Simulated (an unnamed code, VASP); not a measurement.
# Two plane-wave programs on HfSiO4

```
Hf Si O
1.0
    -6.64653    6.64653    6.01473
     6.64653   -6.64653    6.01473
     6.64653    6.64653   -6.01473
Hf Si O
16 16 64
Direct
  0.00000 0.00000 0.00000
  0.37500 0.12500 0.25000
  0.00000 0.00000 0.50000
  0.37500 0.12500 0.75000
  0.00000 0.50000 0.00000
  0.37500 0.62500 0.25000
  0.00000 0.50000 0.50000
  0.37500 0.62500 0.75000
  0.50000 0.00000 0.00000
  0.87500 0.12500 0.25000
  0.50000 0.00000 0.50000
  0.87500 0.12500 0.75000
  0.50000 0.50000 0.00000
  0.87500 0.62500 0.25000
  0.50000 0.50000 0.50000
  0.87500 0.62500 0.75000
  0.12500 0.37500 0.25000
  0.25000 0.25000 0.00000
  0.12500 0.37500 0.75000
  0.25000 0.25000 0.50000
  0.12500 0.87500 0.25000
  0.25000 0.75000 0.00000
  0.12500 0.87500 0.75000
  0.25000 0.75000 0.50000
  0.62500 0.37500 0.25000
  0.75000 0.25000 0.00000
  0.62500 0.37500 0.75000
  0.75000 0.25000 0.50000
  0.62500 0.87500 0.25000
  0.75000 0.75000 0.00000
  0.62500 0.87500 0.75000
  0.75000 0.75000 0.50000
  0.06737 0.15946 0.40791
  0.03446 0.37655 0.34209
  0.03446 0.19237 0.15791
  0.25155 0.15946 0.09209
  0.34054 0.24845 0.40791
  0.30763 0.46554 0.34209
  0.12345 0.46554 0.15791
  0.34054 0.43263 0.09209
  0.06737 0.15946 0.90791
  0.03446 0.37655 0.84209
  0.03446 0.19237 0.65791
  0.25155 0.15946 0.59209
  0.34054 0.24845 0.90791
  0.30763 0.46554 0.84209
  0.12345 0.46554 0.65791
  0.34054 0.43263 0.59209
  0.06737 0.65946 0.40791
  0.03446 0.87655 0.34209
  0.03446 0.69237 0.15791
  0.25155 0.65946 0.09209
  0.34054 0.74845 0.40791
  0.30763 0.96554 0.34209
  0.12345 0.96554 0.15791
  0.34054 0.93263 0.09209
  0.06737 0.65946 0.90791
  0.03446 0.87655 0.84209
  0.03446 0.69237 0.65791
  0.25155 0.65946 0.59209
  0.34054 0.74845 0.90791
  0.30763 0.96554 0.84209
  0.12345 0.96554 0.65791
  0.34054 0.93263 0.59209
  0.56737 0.15946 0.40791
  0.53446 0.37655 0.34209
  0.53446 0.19237 0.15791
  0.75155 0.15946 0.09209
  0.84054 0.24845 0.40791
  0.80763 0.46554 0.34209
  0.62345 0.46554 0.15791
  0.84054 0.43263 0.09209
  0.56737 0.15946 0.90791
  0.53446 0.37655 0.84209
  0.53446 0.19237 0.65791
  0.75155 0.15946 0.59209
  0.84054 0.24845 0.90791
  0.80763 0.46554 0.84209
  0.62345 0.46554 0.65791
  0.84054 0.43263 0.59209
  0.56737 0.65946 0.40791
  0.53446 0.87655 0.34209
  0.53446 0.69237 0.15791
  0.75155 0.65946 0.09209
  0.84054 0.74845 0.40791
  0.80763 0.96554 0.34209
  0.62345 0.96554 0.15791
  0.84054 0.93263 0.09209
  0.56737 0.65946 0.90791
  0.53446 0.87655 0.84209
  0.53446 0.69237 0.65791
  0.75155 0.65946 0.59209
  0.84054 0.74845 0.90791
  0.80763 0.96554 0.84209
  0.62345 0.96554 0.65791
  0.84054 0.93263 0.59209
```

Alike in both runs: task single point; functional PBE; k mesh 1 × 1 × 1; occupations fermi-dirac, width 0.01 eV; no spin polarisation.

|  | VASP | unnamed code |
| --- | --- | --- |
| version | VASP 6.6.1 | unnamed code |
| potentials or method | VASP PAW PBE potentials, release 64 (Hf_pv, Si, O) | plane-wave PAW DFT |
| plane-wave cutoff (eV) | 600 | 420 |
| valence electrons in the cell | 608 | 864 |

|  | VASP | unnamed code | unnamed code less VASP |
| --- | --- | --- | --- |
| gap on the k mesh at the Fermi level (eV) | 5.27 | 5.33 | +0.057 |
| rms of the force components (eV/Å) | 0.077 | 0.007 | -0.0708 |

VASP's potentials hold 608 valence electrons a cell and the unnamed code's 864, so a difference there can come from the potentials and not from the codes.

The k mesh is coarse, so the values compare programs but aren't converged. Spin-orbit coupling is off throughout.

Run times:

- unnamed code: 10 s of wall time on 1 NVIDIA H100 GPU, with 4 threads of an AMD EPYC 7R13 (Zen 3).

Each time is that of a single run on a host shared with other jobs, which can slow it. A run may also have computed things that aren't shown. The unnamed code was a development build.
